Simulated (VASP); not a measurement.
# SnSe (Fm-3m) in VASP: elastic constants with PBE+D3(BJ)

Aim: the elastic constants of SnSe with PBE+D3(BJ).

Everything below comes from runs of VASP 6.6.1. Logs are shortened: lines on timing, memory, paths and dates and some standing lists are left out, and cuts for length are marked.

## 1. The cell of the first run

It takes space group Fm-3m (No. 225, cubic). The conventional cell has a = 5.822 Å, b = 5.822 Å, c = 5.822 Å, α = 90.00°, β = 90.00°, γ = 90.00°. Sn (site symmetry m-3m) has 6 Se at 2.91 Å within 3.8 Å. Se (site symmetry m-3m) has 6 Sn at 2.91 Å within 3.8 Å.

## 2. Elastic constants, PBE+D3(BJ)

The input, INCAR:

```
SYSTEM = SnSe
PREC = Accurate
ENCUT = 600
EDIFF = 1E-8
ISMEAR = 0
SIGMA = 0.01
LREAL = .False.
LASPH = .True.
NELM = 100
ALGO = Normal
ISIF = 3
LWAVE = .False.
LCHARG = .False.
GGA = PE
IVDW = 12
IBRION = 6
NFREE = 2
POTIM = 0.015
NSW = 1
```

The input, KPOINTS:

```
Automatic mesh
0
Gamma
  10 10 10
  0 0 0
```

The input, POSCAR:

```
SnSe
1.0
    0.0000000000      2.9108635342      2.9108635342
    2.9108635342      0.0000000000      2.9108635342
    2.9108635342      2.9108635342      0.0000000000
Sn Se
1 1
Direct
    0.0000000000      0.0000000000      0.0000000000
    0.5000000000      0.5000000000      0.5000000000
```

Potentials or basis: VASP PAW PBE potentials, release 64 (Sn_d, Se).

Command:

```bash
> cat potpaw_PBE.64/Sn_d/POTCAR potpaw_PBE.64/Se/POTCAR > POTCAR
> mpirun -np 1 vasp_std > vasp.out
```

OUTCAR:

```text
SYSTEM = SnSe
   PREC = Accurate
   ENCUT = 600
   EDIFF = 1E-8
   ISMEAR = 0
   LREAL = .False.
   LASPH = .True.
   NELM = 100
   ISIF = 3
   GGA = PE
   IVDW = 12
   IBRION = 6
   NFREE = 2
   POTIM = 0.015
   NSW = 1
 IVDW          = 12

 ion  position               nearest neighbor table
   1  0.000  0.000  0.000-   2 2.91   2 2.91   2 2.91   2 2.91   2 2.91   2 2.91
   2  0.500  0.500  0.500-   1 2.91   1 2.91   1 2.91   1 2.91   1 2.91   1 2.91

  LATTYP: Found a face centered cubic cell.
 ALAT       =     5.8217270684

  Lattice vectors:

 A1 = (   0.0000000000,   2.9108635342,   2.9108635342)
 A2 = (   2.9108635342,   0.0000000000,   2.9108635342)
 A3 = (   2.9108635342,   2.9108635342,   0.0000000000)

Analysis of symmetry for initial positions (statically):
=====================================================================
 Subroutine PRICEL returns:
 Original cell was already a primitive cell.

 Routine SETGRP: Setting up the symmetry group for a
 face centered cubic supercell.

 Subroutine GETGRP returns: Found 48 space group operations
 (whereof 48 operations were pure point group operations)
 out of a pool of 48 trial point group operations.

The static configuration has the point symmetry O_h .

Analysis of symmetry for dynamics (positions and initial velocities):
=====================================================================
 Subroutine PRICEL returns:
 Original cell was already a primitive cell.

 Routine SETGRP: Setting up the symmetry group for a
 face centered cubic supercell.

 Subroutine GETGRP returns: Found 48 space group operations
 (whereof 48 operations were pure point group operations)
 out of a pool of 48 trial point group operations.

The dynamic configuration has the point symmetry O_h .

 Subroutine INISYM returns: Found 48 space group operations
 (whereof 48 operations are pure point group operations),
 and found     1 'primitive' translations

[... 767 lines left out ...]
  ext. energy  EPLUGINS =         0.00000000
  ---------------------------------------------------
  free energy    TOTEN  =        -8.08006184 eV

  energy without entropy =       -8.08006184  energy(sigma->0) =       -8.08006184

 E-fermi :   6.9762     XC(G=0): -10.0631

 val. band max:        6.8954865900   @ k =   0.0000  -0.2000   0.2000
 cond. band min:       7.2810534710   @ k =  -0.4000   0.1000   0.0000
 fundamental gap:      0.3855668811
 Fermi energy:         6.9761613416

 k-point     1 :       0.0000    0.0000    0.0000
  band No.  band energies     occupation
      1     -14.8434      2.00000
      2     -14.8434      2.00000
      3     -14.8409      2.00000
      4     -14.8408      2.00000
      5     -14.8408      2.00000
      6      -7.8358      2.00000
      7       2.0503      2.00000
      8       4.2708      2.00000
      9       4.2716      2.00000
     10       4.2716      2.00000
     11      11.4599      0.00000
     12      11.4599      0.00000
     13      11.4638      0.00000
     14      12.4938      0.00000
[... 424 lines left out ...]
  FREE ENERGIE OF THE ION-ELECTRON SYSTEM (eV)
  ---------------------------------------------------
  free  energy   TOTEN  =        -8.8633949229 eV

  energy  without entropy=       -8.8633949229  energy(sigma->0) =       -8.86339492

 INTERNAL STRAIN TENSORS FROM STRAINED CELLS
 ============================================

 INTERNAL STRAIN TENSOR FOR ION    1 for displacements in x,y,z  (eV/Angst):
          X           Y           Z          XY          YZ          ZX
  --------------------------------------------------------------------------------
  x     0.00000    -0.00000     0.00000     0.00000    -0.00000    -0.00000
  y     0.00000     0.00000    -0.00000    -0.00000    -0.00000     0.00000
  z     0.00000     0.00000    -0.00000     0.00000    -0.00000     0.00000

 INTERNAL STRAIN TENSORS FROM DISPLACED ATOMS
 ============================================

 INTERNAL STRAIN TENSOR FOR ION    1 for displacements in x,y,z  (eV/Angst):
          X           Y           Z          XY          YZ          ZX
  --------------------------------------------------------------------------------
  x     0.00000     0.00000     0.00000     0.00000     0.00000     0.00000
  y     0.00000     0.00000     0.00000     0.00000     0.00000     0.00000
  z     0.00000     0.00000     0.00000     0.00000     0.00000     0.00000

 INTERNAL STRAIN TENSOR FOR ION    2 for displacements in x,y,z  (eV/Angst):
          X           Y           Z          XY          YZ          ZX
  --------------------------------------------------------------------------------
  x     0.00000     0.00000     0.00000     0.00000     0.00000     0.00000
  y     0.00000     0.00000     0.00000     0.00000     0.00000     0.00000
  z     0.00000     0.00000     0.00000     0.00000     0.00000     0.00000

 Eigenvectors and eigenvalues of the dynamical matrix
 ----------------------------------------------------

   1 f  =    2.536208 THz    15.935462 2PiTHz   84.598779 cm-1    10.488907 meV
             X         Y         Z           dx          dy          dz
      0.000000  0.000000  0.000000     0.633608    0.000000   -0.000000
      2.910864  2.910864  2.910864    -0.773655    0.000000   -0.000000
[... 21 lines left out ...]
   6 f/i=    0.005189 THz     0.032601 2PiTHz    0.173076 cm-1     0.021459 meV
             X         Y         Z           dx          dy          dz
      0.000000  0.000000  0.000000     0.002996    0.287186   -0.718371
      2.910864  2.910864  2.910864     0.002454    0.235199   -0.588331

--------------------------------------------------------------------------------------------------------

 ELASTIC MODULI CONTR FROM IONIC RELAXATION (kBar)
 Direction    XX          YY          ZZ          XY          YZ          ZX
 --------------------------------------------------------------------------------
 XX           0.0000      0.0000      0.0000      0.0000      0.0000      0.0000
 YY           0.0000      0.0000      0.0000      0.0000      0.0000      0.0000
 ZZ           0.0000      0.0000      0.0000      0.0000      0.0000      0.0000
 XY           0.0000      0.0000      0.0000      0.0000      0.0000      0.0000
 YZ           0.0000      0.0000      0.0000      0.0000      0.0000      0.0000
 ZX           0.0000      0.0000      0.0000      0.0000      0.0000      0.0000
 --------------------------------------------------------------------------------

 TOTAL ELASTIC MODULI (kBar)
 Direction    XX          YY          ZZ          XY          YZ          ZX
 --------------------------------------------------------------------------------
 XX        1938.5746     73.6878     73.6878     -0.0000      0.0000     -0.0000
 YY          73.6878   1938.5746     73.6878      0.0000      0.0000      0.0000
 ZZ          73.6878     73.6878   1938.5746     -0.0000      0.0000      0.0000
 XY          -0.0000      0.0000     -0.0000    167.6987      0.0000     -0.0000
 YZ           0.0000      0.0000      0.0000      0.0000    167.6987      0.0000
 ZX          -0.0000      0.0000      0.0000     -0.0000      0.0000    167.6987
 --------------------------------------------------------------------------------
```

stdout:

```text
POSCAR found type information on POSCAR SnSe
 POSCAR found :  2 types and       2 ions
 scaLAPACK will be used
 LDA part: xc-table for (Slater+PW92), standard interpolation
 POSCAR, INCAR and KPOINTS ok, starting setup
 FFT: planning ... GRIDC
 FFT: planning ... GRID_SOFT
 FFT: planning ... GRID
 WAVECAR not read
 entering main loop
 Found     2 degrees of freedom:
 Adding 6 more for cell shape distortion
 Finite differences POTIM= 0.01500 DOF=   8
 bond charge predicted
 Finite differences progress:
 bond charge predicted
 Finite differences progress:
 bond charge predicted
 Finite differences progress:
 bond charge predicted
 Finite differences progress:
 bond charge predicted
 Finite differences progress:
 bond charge predicted
 Finite differences progress:
 bond charge predicted
 Finite differences progress:
 bond charge predicted
 Finite differences progress:
 bond charge predicted
 Finite differences progress:
 bond charge predicted
 Finite differences progress:
 bond charge predicted
 Finite differences progress:
 bond charge predicted
 Finite differences progress:
 bond charge predicted
 Finite differences progress:
 bond charge predicted
 Finite differences progress:
 bond charge predicted
 Finite differences progress:
 bond charge predicted
 Finite differences progress:
```

Wall time 13 min (1 thread of Intel Xeon 6975P-C (Granite Rapids), shared host); peak memory 0.53 GiB.

What came out:

```yaml
Elastic_constants_C11_C12_C44: 199, 12, 17 GPa
Voigt_bulk_modulus: 75 GPa
Highest_phonon_frequency_at_Γ_LO-TO_splitting_left_out: 85 cm⁻¹
Dispersion_energy_per_atom: -0.392 eV
```

Phonon frequencies in cm⁻¹ (negative: imaginary):
| q point | frequencies |
| --- | --- |
| (0.000, 0.000, 0.000) | 0 0 0 85 85 85 |

Elastic tensor in Voigt notation (GPa, in the Cartesian axes of the cell as first typed):
```
199  12  12   0   0   0
 12 199  12   0   0   0
 12  12 199   0   0   0
  0   0   0  17   0   0
  0   0   0   0  17   0
  0   0   0   0   0  17
```

Clamped-ion elastic tensor (GPa):
```
199  12  12   0   0   0
 12 199  12   0   0   0
 12  12 199   0   0   0
  0   0   0  17   0   0
  0   0   0   0  17   0
  0   0   0   0   0  17
```

On the elastic constants: the cell is under a pressure of 5.0 GPa, the mean of the first three numbers on the first "in kB" line of OUTCAR. By the convention of its IBRION = 6 tables, VASP leaves the pressure out of the nine constants of the upper-left block (C11, C12, …, C33). The slopes of stress against strain, which give the moduli and decide stability, include it. So 5.0 GPa was added to those nine, and the others, such as C44, are unchanged. That makes C11 199 GPa in place of 194, and the Voigt bulk modulus 75 GPa in place of 70. The table in the OUTCAR excerpt is as VASP printed it.

Caveat: the cell is under stress, which shifts elastic constants; spin-orbit coupling is left out, which moves the levels of the heavy elements.
